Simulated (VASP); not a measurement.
# CoO (P6_3/mmc) in VASP: further runs

CoO is run at these levels: PBEsol; tasks: single point.

Program: VASP 6.6.1. These are calculated values, not measurements. Logs are shortened: lines on timing, memory, paths and dates and some standing lists are left out, and cuts for length are marked.

### 1 The cell of the first run

Symmetry: P6_3/mmc, No. 194, hexagonal system. Conventional cell: a = 2.851 Å, b = 2.851 Å, c = 5.135 Å, α = 90.00°, β = 90.00°, γ = 120.00°. Within 2.8 Å of Co (site symmetry -3m) lie 6 O at 2.09 Å and 2 Co at 2.57 Å. O (site symmetry -6m2) has 6 Co at 2.09 Å within 2.8 Å.

### 2 Single point, PBEsol

The input, INCAR:

```
SYSTEM = CoO
  PREC = Accurate
  ENCUT = 520
  EDIFF = 1E-6
  ISMEAR = 0
  SIGMA = 0.1
  LREAL = .FALSE.
  LASPH = .TRUE.
  NELM = 60
  ALGO = Normal
  ISIF = 2
  LWAVE = .FALSE.
  LCHARG = .FALSE.
  GGA = PS
  NBANDS = 23
```

The input, KPOINTS:

```
regular mesh
0
G
  18 18 10
  0 0 0
```

The input, POSCAR:

```
CoO
1.0
    2.8512145297      0.0000000000      0.0000000000
   -1.4256072648      2.4692242143      0.0000000000
    0.0000000000      0.0000000000      5.1351937369
Co O
2 2
Direct
    0.0000000000      0.0000000000      0.0000000000
    0.0000000000      0.0000000000      0.5000000000
    0.3333333333      0.6666666667      0.2500000000
    0.6666666667      0.3333333333      0.7500000000
```

Potentials or basis: VASP PAW PBE potentials, release 64 (Co, O).

Command:

```sh
$ cat potpaw_PBE.64/Co/POTCAR potpaw_PBE.64/O/POTCAR > POTCAR
$ mpirun -np 1 vasp_std > vasp.out
```

OUTCAR:

```text
SYSTEM = CoO
   PREC = Accurate
   ENCUT = 520
   EDIFF = 1E-6
   ISMEAR = 0
   LREAL = .FALSE.
   LASPH = .TRUE.
   NELM = 60
   ISIF = 2
   GGA = PS

 ion  position               nearest neighbor table
   1  0.000  0.000  0.000-   3 2.09   4 2.09   3 2.09   4 2.09   4 2.09   3 2.09   2 2.57   2 2.57

   2  0.000  0.000  0.500-   3 2.09   4 2.09   3 2.09   4 2.09   4 2.09   3 2.09   1 2.57   1 2.57

   3  0.333  0.667  0.250-   1 2.09   2 2.09   1 2.09   2 2.09   1 2.09   2 2.09
   4  0.667  0.333  0.750-   1 2.09   2 2.09   1 2.09   2 2.09   1 2.09   2 2.09

  LATTYP: Found a hexagonal cell.
 ALAT       =     2.8512145297
 C/A-ratio  =     1.8010548429

  Lattice vectors:

 A1 = (   2.8512145297,   0.0000000000,   0.0000000000)
 A2 = (  -1.4256072648,   2.4692242143,   0.0000000000)
 A3 = (   0.0000000000,   0.0000000000,   5.1351937369)

Analysis of symmetry for initial positions (statically):
=====================================================================
 Subroutine PRICEL returns:
 Original cell was already a primitive cell.

 Routine SETGRP: Setting up the symmetry group for a
 hexagonal supercell.

 Subroutine GETGRP returns: Found 24 space group operations
 (whereof 12 operations were pure point group operations)
 out of a pool of 24 trial point group operations.

The static configuration has the point symmetry D_3d.
 The point group associated with its full space group is D_6h.

Analysis of symmetry for dynamics (positions and initial velocities):
=====================================================================
 Subroutine PRICEL returns:
 Original cell was already a primitive cell.

 Routine SETGRP: Setting up the symmetry group for a
 hexagonal supercell.

 Subroutine GETGRP returns: Found 24 space group operations
 (whereof 12 operations were pure point group operations)
 out of a pool of 24 trial point group operations.

The dynamic configuration has the point symmetry D_3d.
 The point group associated with its full space group is D_6h.

 Subroutine INISYM returns: Found 24 space group operations
 (whereof 12 operations are pure point group operations),
 and found     1 'primitive' translations

----------------------------------------------------------------------------------------

                                     Primitive cell

  volume of cell :      36.1532

  direct lattice vectors                    reciprocal lattice vectors
     2.851214530  0.000000000  0.000000000     0.350727730  0.202492749  0.000000000
    -1.425607265  2.469224214  0.000000000     0.000000000  0.404985499  0.000000000
     0.000000000  0.000000000  5.135193737     0.000000000  0.000000000  0.194734620

  length of vectors
     2.851214530  2.851214530  5.135193737     0.404985499  0.404985499  0.194734620

  position of ions in fractional coordinates (direct lattice)
     0.000000000  0.000000000  0.000000000
     0.000000000  0.000000000  0.500000000
     0.333333333  0.666666667  0.250000000
     0.666666667  0.333333333  0.750000000

  ion indices of the primitive-cell ions
   primitive index   ion index
                 1           1
                 2           2
                 3           3
                 4           4

----------------------------------------------------------------------------------------

 KPOINTS: regular mesh

Automatic generation of k-mesh.
 Grid dimensions read from file:
 generate k-points for:   18   18   10

 Generating k-lattice:

  Cartesian coordinates                     Fractional coordinates (reciprocal lattice)
     0.019484874  0.011249597  0.000000000     0.055555556 -0.000000000  0.000000000
     0.000000000  0.022499194  0.000000000     0.000000000  0.055555556  0.000000000
     0.000000000  0.000000000  0.019473462     0.000000000  0.000000000  0.100000000

  Length of vectors
     0.022499194  0.022499194  0.019473462

  Shift w.r.t. Gamma in fractional coordinates (k-lattice)
     0.000000000  0.000000000  0.000000000

 Subroutine IBZKPT returns following result:
 ===========================================

 Found    222 irreducible k-points:

 Following reciprocal coordinates:
            Coordinates               Weight
  0.000000  0.000000  0.000000      1.000000
  0.055556  0.000000  0.000000      6.000000
  0.111111  0.000000  0.000000      6.000000
  0.166667  0.000000  0.000000      6.000000
  0.222222  0.000000  0.000000      6.000000
  0.277778  0.000000  0.000000      6.000000
[... 16 lines left out ...]
  0.333333  0.111111  0.000000     12.000000
  0.388889  0.111111  0.000000     12.000000
 [... further k-points ...]
   k-points           NKPTS =    222   k-points in BZ     NKDIM =    222   number of bands    NBANDS=     23
   number of dos      NEDOS =    301   number of ions     NIONS =      4
   total plane-waves  NPLWV =  23040
   dimension x,y,z NGX =    24 NGY =   24 NGZ =   40
   dimension x,y,z NGXF=    48 NGYF=   48 NGZF=   80
   ions per type =               2   2
   NGX,Y,Z   is equivalent  to a cutoff of  13.99, 13.99, 12.95 a.u.
   NGXF,Y,Z  is equivalent  to a cutoff of  27.99, 27.99, 25.90 a.u.
 SYSTEM =  CoO
   PREC   = accura    normal or accurate (medium, high low for compatibility)
   ISTART =      0    job   : 0-new  1-cont  2-samecut
   ICHARG =      2    charge: 1-file 2-atom 10-const
   ISPIN  =      1    spin polarized calculation?
   LNONCOLLINEAR =      F non collinear calculations
   LSORBIT =      F    spin-orbit coupling
   LASPH  =      T    aspherical Exc in radial PAW
   ENCUT  =  520.0 eV  38.22 Ry    6.18 a.u.   5.30  5.30  9.55*2*pi/ulx,y,z
   NELM   =     60;   NELMIN=  2; NELMDL= -5     # of ELM steps
   EDIFF  = 0.1E-05   stopping-criterion for ELM
   LREAL  =      F    real-space projection
   EDIFFG = 0.1E-04   stopping-criterion for IOM
   NSW    =      0    number of steps for IOM
   IBRION =     -1    ionic relax: 0-MD 1-quasi-New 2-CG
   NFREE  =      0    steps in history (QN), initial steepest desc. (CG)
   ISIF   =      2    stress and relaxation
   ISYM   =      2    0-nonsym 1-usesym 2-fastsym
   POTIM  = 0.5000    time-step for ionic-motion
   TEBEG  =    0.0;   TEEND  =   0.0 temperature during run
   PSTRESS=    0.0 pullay stress
   NELECT =      30.0000    total number of electrons
   NUPDOWN=      -1.0000    fix difference up-down
   EMIN   =  10.00;   EMAX   =-10.00  energy-range for DOS
   EFERMI =   0.00;   METHOD = LEGACY
   ISMEAR =     0;   SIGMA  =   0.10  broadening in eV -4-tet -1-fermi 0-gaus
   EFERMI_NEDOS =   21; number of points for ismear=-14 and -15
   IALGO  =     38    algorithm
   IMIX   =      4    mixing-type and parameters
     AMIX     =   0.40;   BMIX     =  1.00
     AMIX_MAG =   1.60;   BMIX_MAG =  1.00
  volume/ion in A,a.u.               =       9.04        60.99
  Fermi-wavevector in a.u.,A,eV,Ry     =   1.538389  2.907134 32.200101  2.366641
  Thomas-Fermi vector in A             =   2.644764
   LORBIT       =      0    0 simple, 1 ext, 2 COOP (PROOUT), +10 PAW based schemes
   GGA     = PS    functional components
   LHFCALC =     F    Hartree Fock is set to
   AEXX    =    0.0000 exact exchange contribution
   IVDW    =     0    specifies the selected vdW correction
   LEPSILON=     F    determine dielectric tensor
   LRPA    =     F    only Hartree local field effects (RPA)
 non-spin polarized calculation
 Gauss-broadening in eV      SIGMA  =   0.10
  energy-cutoff  :      520.00
  volume of cell :       36.15
 maximum number of plane-waves:       992
 NGX is ok and might be reduce to    24
   NGX = 11   NGY = 11   NGZ = 19

 number of electron      30.0000023 magnetization

 Free energy of the ion-electron system (eV)
  ---------------------------------------------------
  ext. energy  EPLUGINS =         0.00000000
  ---------------------------------------------------
  free energy    TOTEN  =       -27.53981067 eV

  energy without entropy =      -27.49297447  energy(sigma->0) =      -27.51639257

 E-fermi :   8.5182     XC(G=0): -13.0580

 val. band max:        8.5162054981   @ k =   0.2222   0.0556   0.5000
 cond. band min:       8.5183202331   @ k =   0.1667   0.0556   0.0000
 fundamental gap:      0.0021147350
 Fermi energy:         8.5181588045

 k-point     1 :       0.0000    0.0000    0.0000
  band No.  band energies     occupation
      1     -12.3861      2.00000
      2     -11.2482      2.00000
      3      -0.2664      2.00000
      4       3.0782      2.00000
      5       3.0782      2.00000
      6       4.4058      2.00000
[... 15 lines left out ...]
     22      24.4449      0.00000
     23      24.4449      0.00000

 k-point     2 :       0.0556    0.0000    0.0000
  band No.  band energies     occupation
      1     -12.3518      2.00000
      2     -11.2371      2.00000
      3      -0.2098      2.00000
      4       3.0310      2.00000
      5       3.0798      2.00000
      6       4.3047      2.00000
[... 15 lines left out ...]
     22      24.0391      0.00000
     23      24.5212      0.00000

 k-point     3 :       0.1111    0.0000    0.0000
  band No.  band energies     occupation
      1     -12.2510      2.00000
      2     -11.2039      2.00000
      3      -0.0437      2.00000
      4       2.8957      2.00000
      5       3.0817      2.00000
      6       4.0494      2.00000
[... 15 lines left out ...]
     22      23.1112      0.00000
     23      24.7339      0.00000

 k-point     4 :       0.1667    0.0000    0.0000
  band No.  band energies     occupation
      1     -12.0915      2.00000
      2     -11.1524      2.00000
      3       0.2210      2.00000
      4       2.6897      2.00000
      5       3.0757      2.00000
      6       3.3500      2.00000
[... 15 lines left out ...]
     22      22.0076      0.00000
     23      24.4510      0.00000

 k-point     5 :       0.2222    0.0000    0.0000
  band No.  band energies     occupation
      1     -11.8864      2.00000
      2     -11.0889      2.00000
      3       0.5643      2.00000
      4       2.4061      2.00000
      5       2.5600      2.00000
      6       3.0506      2.00000
[... 15 lines left out ...]
     22      20.9114      0.00000
     23      23.0483      0.00000

 k-point     6 :       0.2778    0.0000    0.0000
  band No.  band energies     occupation
      1     -11.6544      2.00000
      2     -11.0213      2.00000
      3       0.9559      2.00000
      4       1.7146      2.00000
      5       2.2186      2.00000
      6       2.9983      2.00000
[... 15 lines left out ...]
     22      19.9453      0.00000
     23      21.6103      0.00000

 k-point     7 :       0.3333    0.0000    0.0000
  band No.  band energies     occupation
      1     -11.4199      2.00000
      2     -10.9594      2.00000
      3       1.0379      2.00000
      4       1.3519      2.00000
      5       1.9893      2.00000
      6       2.8550      2.00000
[... 353 lines left out ...]
     22      20.8503      0.00000
     23      22.4972      0.00000

 k-point    21 :       0.2222    0.1111    0.0000
  band No.  band energies     occupation
      1     -11.5826      2.00000
      2     -10.9993      2.00000
      3       1.0806      2.00000
      4       1.6628      2.00000
      5       2.1635      2.00000
      6       2.9882      2.00000
[... 15 lines left out ...]
     22      19.9975      0.00000
     23      21.7334      0.00000

 k-point    22 :       0.2778    0.1111    0.0000
  band No.  band energies     occupation
      1     -11.3598      2.00000
      2     -10.9406      2.00000
      3       1.0771      2.00000
      4       1.4601      2.00000
      5       1.9361      2.00000
      6       2.7829      2.00000
[... 15 lines left out ...]
     22      19.3878      0.00000
     23      20.4459      0.00000

 k-point    23 :       0.3333    0.1111    0.0000
  band No.  band energies     occupation
      1     -11.1621      2.00000
      2     -10.8980      2.00000
      3       0.6077      2.00000
      4       1.7536      2.00000
      5       1.7859      2.00000
      6       2.6253      2.00000
[... 15 lines left out ...]
     22      19.3543      0.00000
     23      19.6354      0.00000

 k-point    24 :       0.3889    0.1111    0.0000
  band No.  band energies     occupation
      1     -11.0142      2.00000
      2     -10.8833      2.00000
      3       0.3042      2.00000
      4       1.6373      2.00000
      5       1.9951      2.00000
      6       2.5479      2.00000
[... 15 lines left out ...]
     22      18.5214      0.00000
     23      20.0376      0.00000

 [... further k-points ...]
[... 5 lines left out ...]
  --------------------------------------------------------------------------------------
  -------------------------------------------------------------------------------------
  Total       -3.6413862     -3.6413862     -5.7873530     -0.0000000      0.0000000      0.0000000
  in kB     -161.3727002   -161.3727002   -256.4739713     -0.0000000      0.0000000      0.0000000
  external PRESSURE =    -193.0731239 kB  Pullay stress =       0.0000000 kB

 VOLUME and BASIS-vectors are now :
 -----------------------------------------------------------------------------
  energy-cutoff  :      520.00
  volume of cell :       36.15
      direct lattice vectors                 reciprocal lattice vectors
     2.851214530  0.000000000  0.000000000     0.350727730  0.202492749  0.000000000
    -1.425607265  2.469224214  0.000000000     0.000000000  0.404985499  0.000000000
     0.000000000  0.000000000  5.135193737     0.000000000  0.000000000  0.194734620

 POSITION                                       TOTAL-FORCE (eV/Angst)
 -----------------------------------------------------------------------------------
      0.00000      0.00000      0.00000         0.000000      0.000000     -0.000000
      0.00000      0.00000      2.56760         0.000000      0.000000     -0.000000
     -0.00000      1.64615      1.28380         0.000000     -0.000000      0.000000
      1.42561      0.82307      3.85140        -0.000000      0.000000      0.000000
 -----------------------------------------------------------------------------------
    total drift:                               -0.000000      0.000000     -0.000000

  FREE ENERGIE OF THE ION-ELECTRON SYSTEM (eV)
  ---------------------------------------------------
  free  energy   TOTEN  =       -27.5398106698 eV

  energy  without entropy=      -27.4929744747  energy(sigma->0) =      -27.51639257
```

It took 5.7 min on 1 thread of AMD EPYC 7R13, shared host; peak memory 0.25 GiB.

What came out:

- Free energy: -27.5398 eV
- Pressure: -19.3 GPa
- Band gap on the k mesh: zero (band 15 reaches 8.98 eV, above the bottom of band 16 at 8.18 eV)

Caveat: the PAW data sets were made with another functional, which shifts forces and pressure a little; the run has no spin polarisation; semilocal functionals often make such compounds metallic where correlation or magnetic order opens a gap, which also shifts bond lengths. Spin polarisation is off, so any magnetic state and its effect on volume and gap are missing.

[end of part 1 of 2]
